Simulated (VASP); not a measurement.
A run of VASP 6.6.1 is set up as follows.

The input INCAR:

```
PREC = Accurate
ENCUT = 500
EDIFF = 1E-7
ISMEAR = -1
SIGMA = 0.05
LREAL = F
LASPH = T
NELM = 120
ALGO = Normal
ISIF = 4
LWAVE = F
LCHARG = F
GGA = PE
IBRION = 2
NSW = 50
EDIFFG = -0.005
GGA_COMPAT = F
NELMIN = 4
```

Contents of KPOINTS:

```
Automatic mesh
0
Gamma
  13 13 7
```

File POSCAR:

```
Sb
1.0
    3.0402678699      0.0000000000      0.0000000000
   -1.5201339350      2.6329492096      0.0000000000
    0.0000000000      0.0000000000      4.6604707511
Sb
2
Direct
    0.3333333333      0.6666666667      0.2500000000
    0.6666666667      0.3333333333      0.7500000000
```

Potentials or basis: VASP PAW PBE potentials, release 64 (Sb).

Launch:

```console
$ cat potpaw_PBE.64/Sb/POTCAR > POTCAR
$ mpirun -np 1 vasp_std > vasp.out
```

Question: Estimate the band gap on the k mesh.

Answer: Zero (bands 5 and 6 overlap by 10.01 eV).

Final structure:
```
CELL_PARAMETERS angstrom
3.02290 0.00000 0.00000
-1.51145 2.61791 0.00000
0.00000 0.00000 4.71419
ATOMIC_POSITIONS crystal
Sb 0.33333 0.66667 0.25000
Sb 0.66667 0.33333 0.75000
```

Caveat: spin-orbit coupling is left out, which moves the levels of the heavy elements.

The PBE cell relaxation behind this (2 atoms in its input) took 44 s of wall time on one MPI rank of Intel Xeon 8481C. The host was shared with other jobs.
